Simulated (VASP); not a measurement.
# Ca: relaxation of cell and atoms with PBE

Crystal: Ca.

```
Ca
1.0
    -2.60493    2.60493    5.55733
     2.60493   -2.60493    5.55733
     2.60493    2.60493   -5.55733
Ca
3
Direct
  0.75000 0.25000 0.50000
  0.25000 0.75000 0.50000
  0.50000 0.50000 0.00000
```

This cell differs from its parent crystal: atoms taken out.

| Item | Value |
| --- | --- |
| Program | VASP 6.6.1 |
| Task | relaxation of cell and atoms |
| Functional | PBE |
| Potentials or basis | VASP PAW PBE potentials, release 64 (Ca_sv) |
| Cutoff | 600 eV |
| k mesh | 6 × 6 × 6 |
| Occupations | gaussian, width 0.1 eV |
| Spin | no spin polarisation |
| Dipole correction | no |
| Further INCAR settings | ALGO = Normal; EDIFF = 1e-06; IBRION = 2; EDIFFG = -0.0325; NSW = 90; ISIF = 3 |

```yaml
Relaxed_volume: 50.35 Å³/atom
Relaxed_cell: a = 6.978 Å, b = 6.978 Å, c = 6.978 Å, α = 137.90°, β = 137.90°, γ = 61.06°
Space_group_after_relaxing_to_0.1_Å: I4/mmm (No. 139)
Energy_gained_by_relaxing: 19.1 meV/atom
Ionic_steps: 7
Pressure_after_relaxing: 0.0 GPa
Band_gap_on_the_k_mesh: zero (bands 15 and 16 overlap by 0.44 eV)
```

Step by step:
```csv
step,energy change (eV),largest force (eV/Å),pressure (GPa),volume (Å³)
1,0.0000,0.0000,0.20,150.84
2,-0.0165,0.0000,0.05,152.17
3,-0.0453,0.0000,-0.33,155.97
4,-0.0470,0.0000,-0.43,157.13
5,-0.0560,0.0000,-0.16,152.76
6,-0.0561,0.0000,-0.13,152.25
7,-0.0573,0.0000,-0.02,151.05
```

Final structure:
```
CELL_PARAMETERS angstrom
-2.50650 2.50650 6.01081
2.50650 -2.50650 6.01081
2.50650 2.50650 -6.01081
ATOMIC_POSITIONS crystal
Ca 0.75000 0.25000 0.50000
Ca 0.25000 0.75000 0.50000
Ca 0.50000 0.50000 0.00000
```

Levels at points of the mesh, in eV from the Fermi level:
| k point | band 13 | band 14 | band 15 | band 16 | band 17 | band 18 |
| --- | --- | --- | --- | --- | --- | --- |
| (0.00, 0.00, 0.00) | -3.66 | -0.31 | -0.11 | 0.76 | 1.17 | 1.27 |
| (0.50, 0.00, 0.00) | -2.05 | -1.59 | -0.16 | -0.05 | 0.73 | 1.21 |
| (0.50, 0.50, 0.00) | -0.87 | -0.78 | -0.52 | -0.11 | 0.10 | 0.79 |
| (0.50, 0.50, 0.50) | -2.85 | -2.13 | -0.28 | 0.60 | 0.92 | 0.92 |

Wall time 6 min on 1 thread of Intel(R) Xeon(R) 6975P-C (Granite Rapids), with other jobs on the host, peak memory 0.45 GiB.

Caveat: the cell differs from its parent crystal (atoms taken out).
